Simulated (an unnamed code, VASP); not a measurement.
One calculation of ZnS, two programs

```xyz
4
Lattice="3.6783 0.0000 0.0000 -1.8391 3.1855 0.0000 0.0000 0.0000 6.0639" Properties=species:S:1:pos:R:3 pbc="T T T"
Zn    0.0000    2.1236    0.0103
Zn    1.8391    1.0618    3.0422
S     0.0000    2.1236    2.2697
S     1.8391    1.0618    5.3017
```

Change from the starting cell: volume scaled by 0.88, PAW files.

Alike in both runs: task single point; functional PBE; k mesh 10 × 10 × 6; occupations fermi-dirac, width 0.05 eV; no spin polarisation.

```csv
,VASP,unnamed code
version,VASP 6.6.1,unnamed code
potentials or method,"VASP PAW PBE potentials, release 64 (Zn, S)","PAW with the unnamed code's default frozen-core files, scalar-relativistic"
plane-wave cutoff (eV),520,420
valence electrons in the cell,36,36
```

The unnamed code gave:

- gap on the k mesh at the Fermi level (eV): 2.64
- pressure (GPa): 11.7

Question: Estimate VASP's values.

Answer: gap on the k mesh at the Fermi level (eV): 2.65; pressure (GPa): 11.9.

Run times:

- unnamed code: 8.6 s of wall time on 1 thread of an Intel Xeon Platinum 8375C (Ice Lake), started by `dft run input.yaml --threads 1 --pin off --max-ram 3072MiB --backend cpu --events-out ev --progress --plain --runs-dir out`.

Each run was timed once on a host shared with other jobs, which can slow it. A run may also have computed things that aren't shown. The unnamed code was a development build.
